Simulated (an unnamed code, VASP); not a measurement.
One calculation of P, two programs

```xyz
2
Lattice="-1.7041 2.4667 1.7759 1.7041 -2.4667 1.7759 1.7041 2.4667 -1.7759" Properties=species:S:1:pos:R:3 pbc="T T T"
P     0.0000    3.7000    0.1300
P     1.7041   -1.2333    1.6459
```

Alike in both runs: functional PBEsol; k mesh 18 × 18 × 18; occupations gaussian, width 0.1 eV; no spin polarisation.

The unnamed code relaxed the structure, and its values are those at the end. VASP's run is a single point on that final structure, the one shown.

|  | VASP | unnamed code |
| --- | --- | --- |
| version | VASP 6.6.1 | unnamed code |
| potentials or method | VASP PAW PBE potentials, release 64 (P) | scalar-relativistic, plane waves, PAW |
| plane-wave cutoff (eV) | 520 | 420 |
| valence electrons in the cell | 10 | 10 |

The unnamed code gave:

| Quantity | Value |
| --- | --- |
| gap on the k mesh at the Fermi level (eV) | none |
| pressure (GPa) | 0.0 |
| rms of the force components (eV/Å) | 0.002 |

Task: Estimate VASP's values.

Result: gap on the k mesh at the Fermi level (eV): none; pressure (GPa): 0.1; rms of the force components (eV/Å): 0.017.

VASP's potentials were made for PBE, not for PBEsol. A gap of «none» marks a metal or a gap that the smearing closes. The functional is the same, so the differences come from potentials, cutoffs and numerics.

Run times:

|  | unnamed code | VASP |
| --- | --- | --- |
| wall time | 118 s | not given |
| run on | 1 thread | 1 core |
| processor | Intel Xeon Platinum 8488C (Sapphire Rapids) | Intel Xeon Platinum 8488C (Sapphire Rapids) |
| launch command | `dft run input.yaml --threads 1 --pin off --max-ram 2560MiB --backend cpu --events-out ev --progress --plain --runs-dir out` | `mpirun -np 1 vasp_std > vasp.out` |

Each run was timed once on a host shared with other jobs, which can slow it. The unnamed code's time covers its whole relaxation, of 14 steps. The unnamed code was a development build. These times show the scale of the cost.
